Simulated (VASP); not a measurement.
# HfO2 (R-3m) in VASP: single point with HSE06

Aim: the single point of HfO2 with HSE06.

Program: VASP 6.6.1. These are calculated values, not measurements. Logs are shortened: lines on timing, memory, paths and dates and some standing lists are left out, and cuts for length are marked.

## Step 1: The cell of the first run

It takes space group R-3m (No. 166, trigonal). The conventional cell has a = 3.577 Å, b = 3.577 Å, c = 8.578 Å, α = 90.00°, β = 90.00°, γ = 120.00°. Hf (site symmetry -3m) has 8 O at 2.15 to 2.18 Å within 2.9 Å. O (site symmetry 3m) has 4 Hf at 2.15 to 2.18 Å and 6 O at 2.50 to 2.52 Å within 2.9 Å.

## Step 2: Single point, HSE06 (strain along [111] -2.1%)

POSCAR

```
HfO2
1.0
   -0.0352399403      2.4939423791      2.4939423791
    2.4939423791     -0.0352399403      2.4939423791
    2.4939423791      2.4939423791     -0.0352399403
Hf O
1 2
Direct
    0.0000000000      0.0000000000      0.0000000000
    0.2511892326      0.2511892326      0.2511892326
    0.7488107674      0.7488107674      0.7488107674
```

INCAR.step1

```
SYSTEM = HfO2
  ALGO = Normal
  EDIFF = 1E-5
  ENCUT = 520
  GGA = PE
  GGA_COMPAT = .FALSE.
  ISIF = 2
  ISMEAR = 0
  KPAR = 4
  LASPH = .TRUE.
  LREAL = .FALSE.
  LWAVE = .TRUE.
  NBANDS = 18
  NELM = 120
  PREC = Accurate
  SIGMA = 0.01
```

INCAR.step2

```
SYSTEM = HfO2
  ALGO = Normal
  EDIFF = 1E-6
  ENCUT = 520
  GGA = PE
  GGA_COMPAT = .FALSE.
  HFSCREEN = 0.2079
  ISIF = 2
  ISMEAR = 0
  ISTART = 1
  KPAR = 4
  LASPH = .TRUE.
  LCHARG = .TRUE.
  LHFCALC = .TRUE.
  LREAL = .FALSE.
  LVHAR = .TRUE.
  LWAVE = .FALSE.
  NBANDS = 18
  NELM = 120
  PREC = Accurate
  PRECFOCK = Normal
  SIGMA = 0.01
```

KPOINTS

```
k-points
0
G
  6 6 6
  0 0 0
```

Potentials or basis: VASP PAW PBE potentials, release 64 (Hf_pv, O).

On the command line:

```bash
> cat potpaw_PBE.64/Hf_pv/POTCAR potpaw_PBE.64/O/POTCAR > POTCAR
> cp INCAR.step1 INCAR
> mpirun -np 4 vasp_std > vasp.out
> cp INCAR.step2 INCAR
> mpirun -np 4 vasp_std > vasp.out
```

OUTCAR:

```text
SYSTEM = HfO2
   EDIFF = 1E-6
   ENCUT = 520
   GGA = PE
   HFSCREEN = 0.2079
   ISIF = 2
   ISMEAR = 0
   ISTART = 1
   LASPH = .TRUE.
   LHFCALC = .TRUE.
   LREAL = .FALSE.
   NELM = 120
   PREC = Accurate
   PRECFOCK = Normal

 ion  position               nearest neighbor table
   1  0.000  0.000  0.000-   2 2.15   3 2.15   3 2.18   3 2.18   3 2.18   2 2.18   2 2.18   2 2.18

   2  0.251  0.251  0.251-   1 2.15   1 2.18   1 2.18   1 2.18
   3  0.749  0.749  0.749-   1 2.15   1 2.18   1 2.18   1 2.18

  LATTYP: Found a trigonal (rhomboedric) cell.
 ALAT       =     3.5271431831
 COS(alpha) =     0.4858212854

  Lattice vectors:

 A1 = (  -0.0352399403,   2.4939423791,   2.4939423791)
 A2 = (   2.4939423791,  -0.0352399403,   2.4939423791)
 A3 = (   2.4939423791,   2.4939423791,  -0.0352399403)

Analysis of symmetry for initial positions (statically):
=====================================================================
 Subroutine PRICEL returns:
 Original cell was already a primitive cell.

 Routine SETGRP: Setting up the symmetry group for a
 trigonal (rhombohedral) supercell.

 Subroutine GETGRP returns: Found 12 space group operations
 (whereof 12 operations were pure point group operations)
 out of a pool of 12 trial point group operations.

The static configuration has the point symmetry D_3d.

Analysis of symmetry for dynamics (positions and initial velocities):
=====================================================================
 Subroutine PRICEL returns:
 Original cell was already a primitive cell.

 Routine SETGRP: Setting up the symmetry group for a
 trigonal (rhombohedral) supercell.

 Subroutine GETGRP returns: Found 12 space group operations
 (whereof 12 operations were pure point group operations)
 out of a pool of 12 trial point group operations.

The dynamic configuration has the point symmetry D_3d.

 Subroutine INISYM returns: Found 12 space group operations
 (whereof 12 operations are pure point group operations),
 and found     1 'primitive' translations

----------------------------------------------------------------------------------------

                                     Primitive cell

  volume of cell :      31.6809

  direct lattice vectors                    reciprocal lattice vectors
    -0.035239940  2.493942379  2.493942379    -0.196285696  0.199099007  0.199099007
     2.493942379 -0.035239940  2.493942379     0.199099007 -0.196285696  0.199099007
     2.493942379  2.493942379 -0.035239940     0.199099007  0.199099007 -0.196285696

  length of vectors
     3.527143183  3.527143183  3.527143183     0.343233017  0.343233017  0.343233017

  position of ions in fractional coordinates (direct lattice)
     0.000000000  0.000000000  0.000000000
     0.251189233  0.251189233  0.251189233
     0.748810767  0.748810767  0.748810767

  ion indices of the primitive-cell ions
   primitive index   ion index
                 1           1
                 2           2
                 3           3

----------------------------------------------------------------------------------------

 KPOINTS: k-points

Automatic generation of k-mesh.
 Grid dimensions read from file:
 generate k-points for:    6    6    6

 Generating k-lattice:

  Cartesian coordinates                     Fractional coordinates (reciprocal lattice)
    -0.032714283  0.033183168  0.033183168     0.166666667 -0.000000000 -0.000000000
     0.033183168 -0.032714283  0.033183168    -0.000000000  0.166666667 -0.000000000
     0.033183168  0.033183168 -0.032714283    -0.000000000 -0.000000000  0.166666667

  Length of vectors
     0.057205503  0.057205503  0.057205503

  Shift w.r.t. Gamma in fractional coordinates (k-lattice)
     0.000000000  0.000000000  0.000000000

 Subroutine IBZKPT returns following result:
 ===========================================

 Found     32 irreducible k-points:

 Following reciprocal coordinates:
            Coordinates               Weight
  0.000000  0.000000  0.000000      1.000000
  0.166667  0.000000  0.000000      6.000000
  0.333333  0.000000  0.000000      6.000000
  0.500000  0.000000 -0.000000      3.000000
  0.166667  0.166667  0.000000      6.000000
  0.333333  0.166667  0.000000     12.000000
[... 16 lines left out ...]
  0.500000  0.500000  0.166667      6.000000
 -0.333333  0.500000  0.166667     12.000000
 [... further k-points ...]
   k-points           NKPTS =     32   k-points in BZ     NKDIM =    216   number of bands    NBANDS=     18
   number of dos      NEDOS =    301   number of ions     NIONS =      3
   total plane-waves  NPLWV =  21952
   dimension x,y,z NGX =    28 NGY =   28 NGZ =   28
   dimension x,y,z NGXF=    56 NGYF=   56 NGZF=   56
   ions per type =               1   2
   NGX,Y,Z   is equivalent  to a cutoff of  13.20, 13.20, 13.20 a.u.
   NGXF,Y,Z  is equivalent  to a cutoff of  26.39, 26.39, 26.39 a.u.
 SYSTEM =  HfO2
   PREC   = accura    normal or accurate (medium, high low for compatibility)
   ISTART =      1    job   : 0-new  1-cont  2-samecut
   ICHARG =      0    charge: 1-file 2-atom 10-const
   ISPIN  =      1    spin polarized calculation?
   LNONCOLLINEAR =      F non collinear calculations
   LSORBIT =      F    spin-orbit coupling
   LASPH  =      T    aspherical Exc in radial PAW
   ENCUT  =  520.0 eV  38.22 Ry    6.18 a.u.   6.56  6.56  6.56*2*pi/ulx,y,z
   NELM   =    120;   NELMIN=  2; NELMDL=  0     # of ELM steps
   EDIFF  = 0.1E-05   stopping-criterion for ELM
   LREAL  =      F    real-space projection
   EDIFFG = 0.1E-04   stopping-criterion for IOM
   NSW    =      0    number of steps for IOM
   IBRION =     -1    ionic relax: 0-MD 1-quasi-New 2-CG
   NFREE  =      0    steps in history (QN), initial steepest desc. (CG)
   ISIF   =      2    stress and relaxation
   ISYM   =      3    0-nonsym 1-usesym 2-fastsym
   POTIM  = 0.5000    time-step for ionic-motion
   TEBEG  =    0.0;   TEEND  =   0.0 temperature during run
   PSTRESS=    0.0 pullay stress
   NELECT =      22.0000    total number of electrons
   NUPDOWN=      -1.0000    fix difference up-down
   EMIN   =  10.00;   EMAX   =-10.00  energy-range for DOS
   EFERMI =   0.00;   METHOD = LEGACY
   ISMEAR =     0;   SIGMA  =   0.01  broadening in eV -4-tet -1-fermi 0-gaus
   EFERMI_NEDOS =   21; number of points for ismear=-14 and -15
   IALGO  =     38    algorithm
   IMIX   =      1    mixing-type and parameters
     AMIX     =   0.40;   BMIX     =  1.00
     AMIX_MAG =   1.60;   BMIX_MAG =  1.00
  volume/ion in A,a.u.               =      10.56        71.26
  Fermi-wavevector in a.u.,A,eV,Ry     =   1.449717  2.739568 28.595085  2.101679
  Thomas-Fermi vector in A             =   2.567412
   LORBIT       =      0    0 simple, 1 ext, 2 COOP (PROOUT), +10 PAW based schemes
   GGA     = PE    functional components
   LHFCALC =     T    Hartree Fock is set to
   PRECFOCK=normal    Normal, Fast or Accurate (Low or Medium for compatibility)
   ENCUT4O =  -1.0   cutoff for four orbital integrals eV
   NKREDX  =     1    reduce k-point grid by
   NKREDY  =     1    reduce k-point grid by
   NKREDZ  =     1    reduce k-point grid by
   AEXX    =    0.2500 exact exchange contribution
   HFSCREEN=    0.2079 screening length (either q_TF or 0.3 A-1)
   HFSCREENC=   0.2079 screening length for correlation (either q_TF or 0.3 A-1)
   ENCUTFOCK=  -1.0 apply spherical cutoff to Coloumb kernel
   IVDW    =     0    specifies the selected vdW correction
   LEPSILON=     F    determine dielectric tensor
   LRPA    =     F    only Hartree local field effects (RPA)
 non-spin polarized calculation
 Gauss-broadening in eV      SIGMA  =   0.01
  energy-cutoff  :      520.00
  volume of cell :       31.68
 maximum number of plane-waves:       881
 NGX is ok and might be reduce to    28
  NGX = 20; NGY = 20; NGZ = 20

 number of electron      21.9999997 magnetization

 Free energy of the ion-electron system (eV)
  ---------------------------------------------------
  ext. energy  EPLUGINS =         0.00000000
  ---------------------------------------------------
  free energy    TOTEN  =       -36.26567916 eV

  energy without entropy =      -36.26567916  energy(sigma->0) =      -36.26567916

 E-fermi :   3.5727     XC(G=0):  -9.8152

 val. band max:        3.4671515520   @ k =   0.5000   0.5000   0.0000
 cond. band min:       8.8998510110   @ k =   0.5000   0.5000   0.0000
 fundamental gap:      5.4326994589
 Fermi energy:         3.5727218978

 k-point     1 :       0.0000    0.0000    0.0000
  band No.  band energies     occupation
      1     -27.5939      2.00000
      2     -27.5939      2.00000
      3     -27.5916      2.00000
      4     -17.1656      2.00000
      5     -13.8156      2.00000
      6      -2.5268      2.00000
[... 10 lines left out ...]
     17      16.2970      0.00000
     18      19.2434      0.00000

 k-point     2 :       0.1667    0.0000    0.0000
  band No.  band energies     occupation
      1     -27.7503      2.00000
      2     -27.6096      2.00000
      3     -27.6092      2.00000
      4     -16.7554      2.00000
      5     -14.1252      2.00000
      6      -2.2330      2.00000
[... 10 lines left out ...]
     17      15.7753      0.00000
     18      18.9379      0.00000

 k-point     3 :       0.3333    0.0000    0.0000
  band No.  band energies     occupation
      1     -28.0409      2.00000
      2     -27.6437      2.00000
      3     -27.6410      2.00000
      4     -16.0256      2.00000
      5     -14.5259      2.00000
      6      -1.6112      2.00000
[... 10 lines left out ...]
     17      15.2136      0.00000
     18      17.8818      0.00000

 k-point     4 :       0.5000    0.0000   -0.0000
  band No.  band energies     occupation
      1     -28.1764      2.00000
      2     -27.6608      2.00000
      3     -27.6566      2.00000
      4     -15.8171      2.00000
      5     -14.5083      2.00000
      6      -1.3273      2.00000
[... 375 lines left out ...]
      4     -15.3199      2.00000
      5     -14.8956      2.00000
      6      -1.9901      2.00000
[... 10 lines left out ...]
     17      16.4766      0.00000
     18      19.2509      0.00000

 k-point    23 :       0.5000    0.5000    0.1667
  band No.  band energies     occupation
      1     -28.1487      2.00000
      2     -27.8068      2.00000
      3     -27.7423      2.00000
      4     -15.1809      2.00000
      5     -14.8335      2.00000
      6      -3.0172      2.00000
[... 10 lines left out ...]
     17      17.3364      0.00000
     18      19.2422      0.00000

 k-point    24 :      -0.3333    0.5000    0.1667
  band No.  band energies     occupation
      1     -28.1087      2.00000
      2     -27.8790      2.00000
      3     -27.7632      2.00000
      4     -15.1105      2.00000
      5     -14.7923      2.00000
      6      -2.9998      2.00000
[... 10 lines left out ...]
     17      18.5973      0.00000
     18      19.2421      0.00000

 [... further k-points ...]

------------------------ aborting loop because EDIFF is reached ----------------------------------------

  FORCE on cell =-STRESS in cart. coord.  units (eV):
  Direction    XX          YY          ZZ          XY          YZ          ZX
  --------------------------------------------------------------------------------------
  -------------------------------------------------------------------------------------
  Total        0.0872901      0.0872901      0.0872901      0.2173805      0.2173805      0.2173805
  in kB        4.4144633      4.4144633      4.4144633     10.9934418     10.9934418     10.9934418
  external PRESSURE =       4.4144633 kB  Pullay stress =       0.0000000 kB

 VOLUME and BASIS-vectors are now :
 -----------------------------------------------------------------------------
  energy-cutoff  :      520.00
  volume of cell :       31.68
      direct lattice vectors                 reciprocal lattice vectors
    -0.035239940  2.493942379  2.493942379    -0.196285696  0.199099007  0.199099007
     2.493942379 -0.035239940  2.493942379     0.199099007 -0.196285696  0.199099007
     2.493942379  2.493942379 -0.035239940     0.199099007  0.199099007 -0.196285696

 POSITION                                       TOTAL-FORCE (eV/Angst)
 -----------------------------------------------------------------------------------
      0.00000      0.00000      0.00000        -0.000000      0.000000      0.000000
      1.24405      1.24405      1.24405        -0.012533     -0.012533     -0.012533
      3.70859      3.70859      3.70859         0.012533      0.012533      0.012533
 -----------------------------------------------------------------------------------
    total drift:                               -0.000000      0.000000      0.000000

  FREE ENERGIE OF THE ION-ELECTRON SYSTEM (eV)
  ---------------------------------------------------
  free  energy   TOTEN  =       -36.2656791622 eV

  energy  without entropy=      -36.2656791622  energy(sigma->0) =      -36.26567916
```

It took 39 min on 4 MPI ranks of Intel Xeon Platinum 8259CL at 2.50GHz (Skylake/Cascade Lake), shared host; peak memory 0.27 GiB.

Results:

```yaml
Free_energy: -36.2657 eV
Pressure: 0.4 GPa
Largest_force: 0.022 eV/Å
Band_gap_on_the_k_mesh: 5.43 eV
```

Forces in eV/Å, atoms in the order of the input:
```
Hf   0.000  0.000  0.000
O   -0.013 -0.013 -0.013
O    0.013  0.013  0.013
```

Caveat: the cell differs from its parent crystal (strain along [111] -2.1%); the PAW data sets were made with another functional, which shifts forces and pressure a little; spin-orbit coupling is left out, which moves the levels of the heavy elements.
